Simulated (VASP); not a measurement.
Input of a VASP 6.6.1 run:

The input POSCAR:

```
BAs
1.0
    0.0000000000      4.7883240000      4.7883240000
    4.7883240000      0.0000000000      4.7883240000
    4.7883240000      4.7883240000      0.0000000000
B As
8 8
Direct
   -0.0111886748      0.0029102041      0.0039930464
   -0.0013155960     -0.0009359225      0.5049688576
   -0.0025277112      0.4978216804      0.0064317912
   -0.0016528748      0.5044649234      0.4991519997
    0.4983950543      0.0027489786     -0.0034841001
    0.4910993909      0.0076053751      0.5025148674
    0.4986915046      0.5001483818     -0.0023366213
    0.5044238861      0.5093913862      0.4965230005
    0.1245967274      0.1250394710      0.1248646708
    0.1180110201      0.1261714955      0.6299577890
    0.1241034441      0.6289189077      0.1242158008
    0.1255690927      0.6278861873      0.6291912369
    0.6173996371      0.1297440399      0.1241105447
    0.6236368926      0.1338613469      0.6196087608
    0.6144104910      0.6317806606      0.1204762877
    0.6313402142      0.6276188704      0.6175222270
```

The input INCAR.step1:

```
SYSTEM = BAs
ALGO = Normal
EDIFF = 1E-4
ENCUT = 520
GGA = PE
ISMEAR = -1
LASPH = .TRUE.
LCHARG = .FALSE.
LREAL = Auto
LWAVE = .TRUE.
NBANDS = 46
NELM = 60
PREC = Accurate
SIGMA = 0.02
```

Contents of INCAR.step2:

```
SYSTEM = BAs
ALGO = Normal
EDIFF = 1E-7
ENCUT = 520
ISIF = 2
ISMEAR = -1
ISTART = 1
LASPH = .TRUE.
LCHARG = .FALSE.
LMIXTAU = .TRUE.
LREAL = Auto
LWAVE = .FALSE.
METAGGA = R2SCAN
NBANDS = 46
NELM = 60
PREC = Accurate
SIGMA = 0.02
```

The input KPOINTS:

```
k-points
0
G
  2 2 2
  0 0 0
```

Potentials or basis: VASP PAW PBE potentials, release 64 (B, As).

Command:

```sh
$ cat potpaw_PBE.64/B/POTCAR potpaw_PBE.64/As/POTCAR > POTCAR
$ cp INCAR.step1 INCAR
$ mpirun -np 1 vasp_std > vasp.out
$ cp INCAR.step2 INCAR
$ mpirun -np 1 vasp_std > vasp.out
```

Question: What does it give for the band gap on the k mesh?

Answer: 1.40 eV.

Question: Estimate the pressure.

Answer: 0.5 GPa.

Stress tensor (GPa, compression positive):
```
 0.56 -0.23  0.35
-0.23  0.53  0.29
 0.35  0.29  0.54
```

Caveat: the k points lie up to 0.57 Å⁻¹ apart; the PAW data sets were made with another functional, which shifts forces and pressure a little. r2SCAN opens gaps a little over a GGA but as a rule still falls short of measured ones.

The r2SCAN single point behind this (16 atoms in its input) took 11 min of wall time on one MPI rank of Intel Xeon Platinum 8259CL (Skylake/Cascade Lake). The host was shared with other jobs, which can slow a run.
